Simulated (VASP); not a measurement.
Se, 1 atom in the cell. The structure is tetragonal, space group P4/mmm (No. 123). The conventional cell has a = 2.811 Å, b = 2.811 Å, c = 2.895 Å, α = 90.00°, β = 90.00°, γ = 90.00°. Within 3.7 Å of Se (site symmetry 4/mmm) lie 6 Se at 2.81 to 2.89 Å.  This cell differs from its parent crystal: strain +0.000 along x and y, +0.030 along z.

- Program: VASP 6.6.1
- Task: single point
- Functional: LDA
- Potentials or basis: VASP PAW LDA potentials, release 64 (Se)
- Cutoff: 520 eV
- k mesh: 16 × 16 × 16
- Occupations: gaussian, width 0.15 eV
- Spin: no spin polarisation
- Dipole correction: no
- Further INCAR settings: ALGO = Normal; EDIFF = 1e-06; NBANDS = 9

Potentials or basis: VASP PAW LDA potentials, release 64 (Se).

Run with:

```sh
$ cat potpaw_LDA.64/Se/POTCAR > POTCAR
$ mpirun -np 1 vasp_std > vasp.out
```

Hardware: 1 thread of Intel(R) Xeon(R) 6975P-C (Granite Rapids), on a shared host.

Q: Estimate the wall time of this run.

A: It took 35 s on 1 thread of Intel(R) Xeon(R) 6975P-C (Granite Rapids), with other jobs on the host, peak memory 0.19 GiB. Counts: scf iterations 9, k points 405.
